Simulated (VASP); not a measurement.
# Be (P6_3/mmc) in VASP: a series of runs

Runs on Be. Level: r2SCAN. Tasks: single point.

All numbers are computed with VASP 6.6.1; they aren't measurements. Logs are shortened: lines on timing, memory, paths and dates and some standing lists are left out, and cuts for length are marked.

### 1 The cell of the first run

The structure is hexagonal, space group P6_3/mmc (No. 194). The conventional cell has a = 2.265 Å, b = 2.265 Å, c = 3.561 Å, α = 90.00°, β = 90.00°, γ = 120.00°. Be (site symmetry -6m2) has 12 Be at 2.21 to 2.26 Å within 2.9 Å.

### 2 Single point, r2SCAN

POSCAR

```
Be
1.0
    2.2645998697      0.0000000000      0.0000000000
   -1.1322999349      1.9612010165      0.0000000000
    0.0000000000      0.0000000000      3.5612588026
Be
2
Direct
    0.3333333333      0.6666666667      0.2500000000
    0.6666666667      0.3333333333      0.7500000000
```

INCAR.step1

```
ALGO = Normal
EDIFF = 1E-4
ENCUT = 520
GGA = PE
ISMEAR = 1
LASPH = T
LCHARG = F
LREAL = F
LWAVE = T
NBANDS = 9
NELM = 80
PREC = Accurate
SIGMA = 0.01
```

INCAR.step2

```
ALGO = Normal
EDIFF = 1E-6
ENCUT = 520
ISIF = 2
ISMEAR = 1
ISTART = 1
LASPH = T
LCHARG = F
LMIXTAU = T
LREAL = F
LWAVE = F
METAGGA = R2SCAN
NBANDS = 9
NELM = 80
PREC = Accurate
SIGMA = 0.01
```

KPOINTS

```
k-points
0
Gamma
  16 16 9
```

Potentials or basis: VASP PAW PBE potentials, release 64 (Be).

The run is started by

```console
$ cat potpaw_PBE.64/Be/POTCAR > POTCAR
$ cp INCAR.step1 INCAR
$ mpirun -np 1 vasp_std > vasp.out
$ cp INCAR.step2 INCAR
$ mpirun -np 1 vasp_std > vasp.out
```

OUTCAR:

```text
EDIFF = 1E-6
   ENCUT = 520
   ISIF = 2
   ISMEAR = 1
   ISTART = 1
   LASPH = T
   LREAL = F
   METAGGA = R2SCAN
   NELM = 80
   PREC = Accurate

 ion  position               nearest neighbor table
   1  0.333  0.667  0.250-   2 2.21   2 2.21   2 2.21   2 2.21   2 2.21   2 2.21
   2  0.667  0.333  0.750-   1 2.21   1 2.21   1 2.21   1 2.21   1 2.21   1 2.21

  LATTYP: Found a hexagonal cell.
 ALAT       =     2.2645998697
 C/A-ratio  =     1.5725775004

  Lattice vectors:

 A1 = (   2.2645998697,   0.0000000000,   0.0000000000)
 A2 = (  -1.1322999349,   1.9612010165,   0.0000000000)
 A3 = (   0.0000000000,   0.0000000000,   3.5612588026)

Analysis of symmetry for initial positions (statically):
=====================================================================
 Subroutine PRICEL returns:
 Original cell was already a primitive cell.

 Routine SETGRP: Setting up the symmetry group for a
 hexagonal supercell.

 Subroutine GETGRP returns: Found 24 space group operations
 (whereof 12 operations were pure point group operations)
 out of a pool of 24 trial point group operations.

The static configuration has the point symmetry D_3d.
 The point group associated with its full space group is D_6h.

Analysis of symmetry for dynamics (positions and initial velocities):
=====================================================================
 Subroutine PRICEL returns:
 Original cell was already a primitive cell.

 Routine SETGRP: Setting up the symmetry group for a
 hexagonal supercell.

 Subroutine GETGRP returns: Found 24 space group operations
 (whereof 12 operations were pure point group operations)
 out of a pool of 24 trial point group operations.

The dynamic configuration has the point symmetry D_3d.
 The point group associated with its full space group is D_6h.

 Subroutine INISYM returns: Found 24 space group operations
 (whereof 12 operations are pure point group operations),
 and found     1 'primitive' translations

----------------------------------------------------------------------------------------

                                     Primitive cell

  volume of cell :      15.8167

  direct lattice vectors                    reciprocal lattice vectors
     2.264599870  0.000000000  0.000000000     0.441579112  0.254945819  0.000000000
    -1.132299935  1.961201017  0.000000000     0.000000000  0.509891639  0.000000000
     0.000000000  0.000000000  3.561258803     0.000000000  0.000000000  0.280799587

  length of vectors
     2.264599870  2.264599870  3.561258803     0.509891639  0.509891639  0.280799587

  position of ions in fractional coordinates (direct lattice)
     0.333333333  0.666666667  0.250000000
     0.666666667  0.333333333  0.750000000

  ion indices of the primitive-cell ions
   primitive index   ion index
                 1           1
                 2           2

----------------------------------------------------------------------------------------

 KPOINTS: k-points

Automatic generation of k-mesh.
 Grid dimensions read from file:
 generate k-points for:   16   16    9

 Generating k-lattice:

  Cartesian coordinates                     Fractional coordinates (reciprocal lattice)
     0.027598695  0.015934114  0.000000000     0.062500000  0.000000000  0.000000000
     0.000000000  0.031868227  0.000000000     0.000000000  0.062500000  0.000000000
     0.000000000  0.000000000  0.031199954     0.000000000  0.000000000  0.111111111

  Length of vectors
     0.031868227  0.031868227  0.031199954

  Shift w.r.t. Gamma in fractional coordinates (k-lattice)
     0.000000000  0.000000000  0.000000000

 Subroutine IBZKPT returns following result:
 ===========================================

 Found    150 irreducible k-points:

 Following reciprocal coordinates:
            Coordinates               Weight
  0.000000  0.000000  0.000000      1.000000
  0.062500 -0.000000  0.000000      6.000000
  0.125000 -0.000000  0.000000      6.000000
  0.187500  0.000000  0.000000      6.000000
  0.250000 -0.000000  0.000000      6.000000
  0.312500  0.000000  0.000000      6.000000
[... 16 lines left out ...]
  0.187500  0.187500  0.000000      6.000000
  0.250000  0.187500  0.000000     12.000000
 [... further k-points ...]
   k-points           NKPTS =    150   k-points in BZ     NKDIM =    150   number of bands    NBANDS=      9
   number of dos      NEDOS =    301   number of ions     NIONS =      2
   total plane-waves  NPLWV =   9072
   dimension x,y,z NGX =    18 NGY =   18 NGZ =   28
   dimension x,y,z NGXF=    36 NGYF=   36 NGZF=   56
   ions per type =               2
   NGX,Y,Z   is equivalent  to a cutoff of  13.21, 13.21, 13.07 a.u.
   NGXF,Y,Z  is equivalent  to a cutoff of  26.43, 26.43, 26.14 a.u.
 SYSTEM =  unknown system
   PREC   = accura    normal or accurate (medium, high low for compatibility)
   ISTART =      1    job   : 0-new  1-cont  2-samecut
   ICHARG =      0    charge: 1-file 2-atom 10-const
   ISPIN  =      1    spin polarized calculation?
   LNONCOLLINEAR =      F non collinear calculations
   LSORBIT =      F    spin-orbit coupling
   LASPH  =      T    aspherical Exc in radial PAW
   ENCUT  =  520.0 eV  38.22 Ry    6.18 a.u.   4.21  4.21  6.62*2*pi/ulx,y,z
   NELM   =     80;   NELMIN=  2; NELMDL=  0     # of ELM steps
   EDIFF  = 0.1E-05   stopping-criterion for ELM
   LREAL  =      F    real-space projection
[... 7 lines left out ...]
   TEBEG  =    0.0;   TEEND  =   0.0 temperature during run
   PSTRESS=    0.0 pullay stress
   NELECT =       4.0000    total number of electrons
   NUPDOWN=      -1.0000    fix difference up-down
   EMIN   =  10.00;   EMAX   =-10.00  energy-range for DOS
   EFERMI =   0.00;   METHOD = LEGACY
   ISMEAR =     1;   SIGMA  =   0.01  broadening in eV -4-tet -1-fermi 0-gaus
   EFERMI_NEDOS =   21; number of points for ismear=-14 and -15
   IALGO  =     38    algorithm
   IMIX   =      4    mixing-type and parameters
     AMIX     =   0.40;   BMIX     =  1.00
     AMIX_MAG =   1.60;   BMIX_MAG =  1.00
  volume/ion in A,a.u.               =       7.91        53.37
  Fermi-wavevector in a.u.,A,eV,Ry     =   1.035275  1.956386 14.582651  1.071795
  Thomas-Fermi vector in A             =   2.169611
   LORBIT       =      0    0 simple, 1 ext, 2 COOP (PROOUT), +10 PAW based schemes
   METAGGA = R2SCAN    functional components
   LHFCALC =     F    Hartree Fock is set to
   AEXX    =    0.0000 exact exchange contribution
   IVDW    =     0    specifies the selected vdW correction
   LEPSILON=     F    determine dielectric tensor
   LRPA    =     F    only Hartree local field effects (RPA)
 non-spin polarized calculation
 Methfessel and Paxton  Order N= 1 SIGMA  =   0.01
  energy-cutoff  :      520.00
  volume of cell :       15.82
 maximum number of plane-waves:       440
 NGX is ok and might be reduce to    18

 number of electron       4.0000000 magnetization

 Free energy of the ion-electron system (eV)
  ---------------------------------------------------
  ext. energy  EPLUGINS =         0.00000000
  ---------------------------------------------------
  free energy    TOTEN  =        -8.68600027 eV

  energy without entropy =       -8.68600329  energy(sigma->0) =       -8.68600127

 E-fermi :   7.1457     XC(G=0): -11.2598

 val. band max:        7.0891520559   @ k =   0.3125   0.1250   0.0000
 cond. band min:       7.1540751068   @ k =   0.2500   0.2500   0.1111
 fundamental gap:      0.0649230510
 Fermi energy:         7.1456569693

 k-point     1 :       0.0000    0.0000    0.0000
  band No.  band energies     occupation
      1      -5.1124      2.00000
      2       2.3884      2.00000
      3       8.2098      0.00000
      4      24.4285      0.00000
      5      24.4285      0.00000
      6      27.4685      0.00000
      7      27.4685      0.00000
      8      29.8350      0.00000
      9      35.5735      0.00000

 k-point     2 :       0.0625   -0.0000    0.0000
  band No.  band energies     occupation
      1      -4.9911      2.00000
      2       2.5449      2.00000
      3       8.2507      0.00000
      4      23.3804      0.00000
      5      23.6636      0.00000
      6      27.4783      0.00000
      7      27.9002      0.00000
      8      29.5957      0.00000
      9      33.8598      0.00000

 k-point     3 :       0.1250   -0.0000    0.0000
  band No.  band energies     occupation
      1      -4.6270      2.00000
      2       3.0139      2.00000
      3       8.3625      0.00000
      4      20.9789      0.00000
      5      22.2498      0.00000
      6      27.3982      0.00000
      7      28.2129      0.00000
      8      28.7140      0.00000
      9      31.2345      0.00000

 k-point     4 :       0.1875    0.0000    0.0000
  band No.  band energies     occupation
      1      -4.0200      2.00000
      2       3.7936      2.00000
      3       8.4976      0.00000
      4      18.2197      0.00000
      5      20.8373      0.00000
      6      26.8292      0.00000
      7      26.8580      0.00000
      8      27.8914      0.00000
      9      28.8685      0.00000

 k-point     5 :       0.2500   -0.0000    0.0000
  band No.  band energies     occupation
      1      -3.1709      2.00000
      2       4.8802      2.00000
      3       8.5030      0.00000
      4      15.7201      0.00000
      5      19.6036      0.00000
      6      24.1422      0.00000
      7      24.7973      0.00000
      8      27.2381      0.00000
      9      28.0942      0.00000

 k-point     6 :       0.3125    0.0000    0.0000
  band No.  band energies     occupation
      1      -2.0840      2.00000
      2       6.2651      2.00000
      3       7.9978      0.00000
      4      14.0570      0.00000
      5      18.6123      0.00000
      6      21.1105      0.00000
      7      22.3761      0.00000
      8      26.5590      0.00000
      9      27.9812      0.00000
[... 169 lines left out ...]
 k-point    21 :       0.3750    0.1250    0.0000
  band No.  band energies     occupation
      1       1.0934      2.00000
      2       5.3178      2.00000
      3      10.2302      0.00000
      4      12.6443      0.00000
      5      14.7765      0.00000
      6      15.8220      0.00000
      7      20.8919      0.00000
      8      24.6575      0.00000
      9      26.4283      0.00000

 k-point    22 :       0.4375    0.1250    0.0000
  band No.  band energies     occupation
      1       2.1692      2.00000
      2       4.0990      2.00000
      3      11.5197      0.00000
      4      12.8955      0.00000
      5      14.2700      0.00000
      6      14.3797      0.00000
      7      20.5397      0.00000
      8      24.5561      0.00000
      9      26.2475      0.00000

 k-point    23 :       0.1875    0.1875    0.0000
  band No.  band energies     occupation
      1      -1.8282      2.00000
      2       6.5747      2.00000
      3       8.6825      0.00000
      4      12.9845      0.00000
      5      16.1861      0.00000
      6      22.1212      0.00000
      7      24.1976      0.00000
      8      24.9115      0.00000
      9      26.8948      0.00000

 k-point    24 :       0.2500    0.1875    0.0000
  band No.  band energies     occupation
      1      -0.6131      2.00000
      2       8.0924      0.00000
      3       8.2287      0.00000
      4      11.2046      0.00000
      5      15.3038      0.00000
      6      19.8683      0.00000
      7      22.9485      0.00000
      8      24.2572      0.00000
      9      25.0125      0.00000

 [... further k-points ...]

------------------------ aborting loop because EDIFF is reached ----------------------------------------

  FORCE on cell =-STRESS in cart. coord.  units (eV):
  Direction    XX          YY          ZZ          XY          YZ          ZX
  --------------------------------------------------------------------------------------
  -------------------------------------------------------------------------------------
  Total        0.0323163      0.0323163     -0.0030209     -0.0000000      0.0000000      0.0000000
  in kB        3.2735237      3.2735237     -0.3060058     -0.0000000      0.0000000      0.0000000
  external PRESSURE =       2.0803472 kB  Pullay stress =       0.0000000 kB

 VOLUME and BASIS-vectors are now :
 -----------------------------------------------------------------------------
  energy-cutoff  :      520.00
  volume of cell :       15.82
      direct lattice vectors                 reciprocal lattice vectors
     2.264599870  0.000000000  0.000000000     0.441579112  0.254945819  0.000000000
    -1.132299935  1.961201017  0.000000000     0.000000000  0.509891639  0.000000000
     0.000000000  0.000000000  3.561258803     0.000000000  0.000000000  0.280799587

 POSITION                                       TOTAL-FORCE (eV/Angst)
 -----------------------------------------------------------------------------------
     -0.00000      1.30747      0.89031         0.000000      0.000000      0.000000
      1.13230      0.65373      2.67094        -0.000000     -0.000000      0.000000
 -----------------------------------------------------------------------------------
    total drift:                                0.000000     -0.000000      0.000000

  FREE ENERGIE OF THE ION-ELECTRON SYSTEM (eV)
  ---------------------------------------------------
  free  energy   TOTEN  =        -8.6860002661 eV

  energy  without entropy=       -8.6860032899  energy(sigma->0) =       -8.68600127
```

Wall time 26 s (1 thread of Intel Xeon 8481C, shared host); peak memory 0.14 GiB.

What came out:

| Quantity | Value |
| --- | --- |
| Free energy | -8.6860 eV |
| Pressure | 0.2 GPa |
| Band gap on the k mesh | zero (bands 2 and 3 overlap by 1.70 eV) |

Levels at points of the mesh, in eV from the Fermi level:
```csv
k point,band 1,band 2,band 3,band 4,band 5
"(0.00, 0.00, 0.00)",-12.26,-4.76,1.06,17.28,17.28
"(0.50, 0.00, 0.00)",-5.42,-3.39,3.91,6.76,7.20
```

Caveat: the PAW data sets were made with another functional, which shifts forces and pressure a little.

### 3 Single point, r2SCAN

POSCAR is that of step 2.

INCAR.step1

```
  ALGO = Normal
  EDIFF = 1E-4
  ENCUT = 520
  GGA = PE
  ISMEAR = 1
  LASPH = True
  LCHARG = False
  LREAL = False
  LWAVE = True
  NBANDS = 9
  NELM = 80
  PREC = Accurate
  SIGMA = 0.03
```

INCAR.step2

```
  ALGO = Normal
  EDIFF = 1E-7
  ENCUT = 520
  ISIF = 2
  ISMEAR = 1
  ISTART = 1
  LASPH = True
  LCHARG = True
  LELF = True
  LMIXTAU = True
  LREAL = False
  LVHAR = True
  LWAVE = False
  METAGGA = R2SCAN
  NBANDS = 9
  NELM = 80
  PREC = Accurate
  SIGMA = 0.03
```

KPOINTS is that of step 2.

Potentials or basis: VASP PAW PBE potentials, release 64 (Be).

The run is started by

```console
$ cat potpaw_PBE.64/Be/POTCAR > POTCAR
$ cp INCAR.step1 INCAR
$ mpirun -np 1 vasp_std > vasp.out
$ cp INCAR.step2 INCAR
$ mpirun -np 1 vasp_std > vasp.out
```

It took 66 s on 1 thread of Intel Xeon Platinum 8259CL at 2.50GHz (Skylake/Cascade Lake), shared host; peak memory 0.14 GiB.

It converged, with:

```yaml
Free_energy: -8.6860 eV
Pressure: 0.2 GPa
Band_gap_on_the_k_mesh: zero (bands 2 and 3 overlap by 1.70 eV)
```

Stress tensor (GPa, compression positive):
```
 0.34  0.00  0.00
 0.00  0.34  0.00
 0.00  0.00 -0.05
```

Levels at points of the mesh, in eV from the Fermi level:
```tsv
k point	band 1	band 2	band 3	band 4	band 5
(0.00, 0.00, 0.00)	-12.24	-4.74	1.08	17.30	17.30
(0.50, 0.00, 0.00)	-5.40	-3.37	3.93	6.78	7.22
```

Caveat: the PAW data sets were made with another functional, which shifts forces and pressure a little.

The gap in the log of VASP goes by the Fermi energy; the results here count the filled bands.